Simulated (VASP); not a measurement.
A run of VASP 6.6.1:

The input INCAR:

```
PREC = Accurate
ENCUT = 600
EDIFF = 1E-6
ISMEAR = 0
SIGMA = 0.05
LREAL = F
LASPH = T
NELM = 120
ALGO = Normal
ISIF = 2
LWAVE = F
LCHARG = F
GGA = PE
IVDW = 13
NBANDS = 33
GGA_COMPAT = F
```

The input KPOINTS:

```
regular mesh
0
Gamma
  9 9 12
```

Contents of POSCAR:

```
TiO2
1.0
    4.6430645286      0.0000000000      0.0000000000
    0.0000000000      4.6430645286      0.0000000000
    0.0000000000      0.0000000000      2.9640243868
Ti O
2 4
Direct
    0.0346466923      0.0392790258     -0.1362192821
    0.4591135203      0.4733776692      0.5027121929
    0.3253672455      0.2748228917      0.1101729149
    0.2376061529      0.8094259773      0.4994068650
    0.6528391327      0.7003221292      0.0432520339
    0.7904272564      0.2027723068      0.4806752755
```

Potentials or basis: VASP PAW PBE potentials, release 64 (Ti_sv, O).

The run is started by

```sh
$ cat potpaw_PBE.64/Ti_sv/POTCAR potpaw_PBE.64/O/POTCAR > POTCAR
$ mpirun -np 1 vasp_std > vasp.out
```

Hardware: 1 thread of Intel(R) Xeon(R) Platinum 8488C (Sapphire Rapids), on a shared host.

Problem. Estimate the wall time of this run.

Solution. Run time: 16 min on 1 thread of Intel(R) Xeon(R) Platinum 8488C (Sapphire Rapids), on a shared host, peak memory 0.95 GiB. Counts: scf iterations 17, k points 487.
